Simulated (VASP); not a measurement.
A run of VASP 6.6.1:

Contents of INCAR:

```
SYSTEM = In3BiN2
PREC = Accurate
ENCUT = 600
EDIFF = 1E-6
ISMEAR = 0
SIGMA = 0.15
LREAL = .FALSE.
LASPH = .TRUE.
NELM = 120
ALGO = Normal
ISIF = 2
LWAVE = .FALSE.
LCHARG = .FALSE.
GGA = PE
NBANDS = 41
GGA_COMPAT = .FALSE.
```

File KPOINTS:

```
Automatic mesh
0
G
  2 2 3
  0 0 0
```

POSCAR

```
In3BiN2
1.0
    6.3440068334     -0.0000000030      0.0000000000
   -3.1720034141      5.4940710810      0.0000000000
    0.0000000000      0.0000000000      3.1624252269
In Bi N
3 1 2
Direct
    0.5000000000      0.0000000000      0.5000000000
    0.5000000000      0.5000000000      0.5000000000
    0.0000000000      0.5000000000      0.5000000000
    0.0000000000      0.0000000000      0.0000000000
    0.3333333333      0.6666666667      0.0000000000
    0.6666666667      0.3333333333      0.0000000000
```

Potentials or basis: VASP PAW PBE potentials, release 64 (In_d, Bi_d, N).

Run with:

```bash
$ cat potpaw_PBE.64/In_d/POTCAR potpaw_PBE.64/Bi_d/POTCAR potpaw_PBE.64/N/POTCAR > POTCAR
$ mpirun -np 1 vasp_std > vasp.out
```

Hardware: 1 thread of Intel(R) Xeon(R) Processor (Emerald Rapids), with other jobs on the host.

How long does it take, and how much memory?

Wall time 34 s on 1 thread of Intel(R) Xeon(R) Processor (Emerald Rapids), with other jobs on the host, peak memory 0.27 GiB. Counts: scf iterations 15, k points 4.
